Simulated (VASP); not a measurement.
Here is a VASP 6.6.1 calculation.

The input INCAR:

```
SYSTEM = TePb
PREC     = Accurate       ! precision mode
ENCUT    = 600            ! plane-wave cutoff, eV
EDIFF    = 1E-8           ! SCF threshold, eV
ISMEAR   = 0              ! smearing method
SIGMA    = 0.01           ! smearing width, eV
LREAL    = .False.        ! projectors in reciprocal space
LASPH    = .True.         ! aspherical terms in the spheres
NELM     = 100            ! most SCF steps
ALGO     = Normal         ! electronic algorithm
ISIF     = 3              ! what is computed and relaxed
LWAVE    = .False.        ! write WAVECAR
LCHARG   = .False.        ! write CHGCAR
GGA      = CA             ! functional
IBRION   = 6              ! ionic algorithm
NFREE    = 2            
POTIM    = 0.015          ! step
NSW      = 1              ! ionic steps
```

The input KPOINTS:

```
regular mesh
0
Gamma
  6 6 6
  0 0 0
```

Contents of POSCAR:

```
TePb
1.0
    0.0000000000      3.0755994117      3.0755994117
    3.0755994117      0.0000000000      3.0755994117
    3.0755994117      3.0755994117      0.0000000000
Te Pb
1 1
Direct
    0.5000000000      0.5000000000      0.5000000000
    0.0000000000      0.0000000000      0.0000000000
```

Potentials or basis: VASP PAW LDA potentials, release 64 (Te, Pb_d).

Command:

```bash
$ cat potpaw_LDA.64/Te/POTCAR potpaw_LDA.64/Pb_d/POTCAR > POTCAR
$ mpirun -np 1 vasp_std > vasp.out
```

Question: What does it give for the elastic constants C11, C12, C44?

Answer: 220, 10, 15 GPa.

Question: What does it give for the Voigt bulk modulus?

Answer: 80 GPa.

Question: What does it give for the highest phonon frequency at Γ, LO-TO splitting left out?

Answer: 69 cm⁻¹.

Elastic tensor in Voigt notation (GPa, in the Cartesian axes of the cell as first typed):
```
220  10  10   0   0   0
 10 220  10   0   0   0
 10  10 220   0   0   0
  0   0   0  15   0   0
  0   0   0   0  15   0
  0   0   0   0   0  15
```

On the elastic constants: the cell is under a pressure of 7.1 GPa, the mean of the first three numbers on OUTCAR's first "in kB" line. VASP's IBRION = 6 tables leave the pressure out of the nine constants of the upper-left block (C11, C12, …, C33). This is a convention, and it matters only for a stressed cell: the moduli and the test of stability need the slopes of stress against strain, which include it. So 7.1 GPa was added to those nine, and the others, such as C44, are unchanged. That makes C11 220 GPa in place of 213, and the Voigt bulk modulus 80 GPa in place of 73.

Caveat: the cell is under stress, which shifts elastic constants.

The LDA elastic-constant run behind this (2 atoms in its input) took 3.7 min on one MPI rank of Intel Xeon 6975P-C (Granite Rapids). The host was shared, so the time is rough.
